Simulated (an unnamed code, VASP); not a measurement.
HgH in VASP and in the unnamed code

```
Hg H
1.0
     3.73214    0.00000    0.00000
    -1.86607    3.23213    0.00000
     0.00000    0.00000   17.27405
Hg H
4 4
Direct
  0.00000 0.00000 0.00000
  0.33333 0.66667 0.25000
  0.00000 0.00000 0.50000
  0.66667 0.33333 0.75000
  0.00000 0.00000 0.09590
  0.00000 0.00000 0.90410
  0.00000 0.00000 0.59590
  0.00000 0.00000 0.40410
```

Alike in both runs: task relaxation of cell and atoms; functional PBE; k mesh 6 × 6 × 2; occupations gaussian, width 0.02 eV; no spin polarisation.

|  | VASP | unnamed code |
| --- | --- | --- |
| version | VASP 6.6.1 | unnamed code |
| potentials or method | VASP PAW PBE potentials, release 64 (Hg, H) | scalar-relativistic, plane waves, PAW |
| plane-wave cutoff (eV) | 600 | 420 |
| valence electrons in the cell | 52 | 84 |

```tsv
	VASP	unnamed code	unnamed code less VASP
gap on the k mesh at the Fermi level, each at its own relaxed structure (eV)	0.94	0.92	-0.015
relaxed volume (Å³/atom)	26.12	26.05	-0.069
relaxed length of the cell vector where the two differ most in proportion (Å)	17.325	17.286	-0.0391
```

VASP's potentials hold 52 valence electrons a cell and the unnamed code's 84, so a difference there can come from the potentials and not from the codes.

Spin-orbit coupling is off throughout.

Time and hardware:

|  | VASP | unnamed code |
| --- | --- | --- |
| wall time | not given | 7.1 s |
| run on | 1 core | 2 threads |
| processor | Intel Xeon Platinum 8259CL (Skylake/Cascade Lake) | Intel Xeon Platinum 8488C (Sapphire Rapids) |
| launch command | `mpirun -np 1 vasp_std > vasp.out` | `dft run input.yaml --threads 2 --pin off --max-ram 5120MiB --backend cpu --events-out ev --progress --plain --runs-dir out` |

Each run was timed once on a shared host, so it is rough. The unnamed code's time covers its whole relaxation, of 3 steps. The unnamed code was a development build. These times show the scale of the cost.
